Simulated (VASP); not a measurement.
A run of VASP 6.6.1 is set up as follows.

Contents of INCAR:

```
SYSTEM = BaIrF5
PREC     = Accurate       ! precision mode
ENCUT    = 520            ! plane-wave cutoff, eV
EDIFF    = 1E-6           ! SCF threshold, eV
ISMEAR   = -1             ! smearing method
SIGMA    = 0.1            ! smearing width, eV
LREAL    = .False.        ! projectors in reciprocal space
LASPH    = .True.         ! aspherical terms in the spheres
NELM     = 120            ! most SCF steps
ALGO     = Normal         ! electronic algorithm
ISIF     = 2              ! what is computed and relaxed
LWAVE    = .False.        ! write WAVECAR
LCHARG   = .False.        ! write CHGCAR
GGA      = PE             ! functional
NBANDS   = 36             ! bands
GGA_COMPAT= .False.
```

Contents of KPOINTS:

```
regular mesh
0
Gamma
  3 3 3
  0 0 0
```

File POSCAR:

```
BaIrF5
1.0
    3.7388330000      2.1586210000      2.4541690000
   -3.7388330000      2.1586210000      2.4541690000
    0.0000000000     -4.3172320000      2.4541690000
Ir F Ba
1 5 1
Direct
    0.0066284044      0.0200071780     -0.0088132564
    0.3055923607      0.3206251263      0.9621670130
    0.9302298982      0.3266605491      0.2661481047
    0.3148264954      0.9437286154      0.2644663274
    0.0289620793      0.6920331499      0.7277481133
    0.6771192545      0.0423064667      0.7296896413
    0.4723572685      0.4857301578      0.5014962454
```

Potentials or basis: VASP PAW PBE potentials, release 64 (Ir, F, Ba_sv).

The run is started by

```bash
$ cat potpaw_PBE.64/Ir/POTCAR potpaw_PBE.64/F/POTCAR potpaw_PBE.64/Ba_sv/POTCAR > POTCAR
$ mpirun -np 1 vasp_std > vasp.out
```

Task: Estimate the band gap on the k mesh.

Result: 0.34 eV.

Task: Estimate the largest force.

Result: 0.159 eV/Å.

Task: Estimate the pressure.

Result: 1.6 GPa.

Stress tensor (GPa, compression positive):
```
-0.16  0.01 -0.01
 0.01  1.07 -1.47
-0.01 -1.47  3.86
```

Caveat: the k points lie up to 0.43 Å⁻¹ apart; spin-orbit coupling is left out, which moves the levels of the heavy elements. A k mesh can miss the band edges.

Timing: the PBE single point behind this (7 atoms in its input) took 66 s of wall time on one MPI rank of Intel Xeon (Emerald Rapids). The host was shared, so the time is rough.
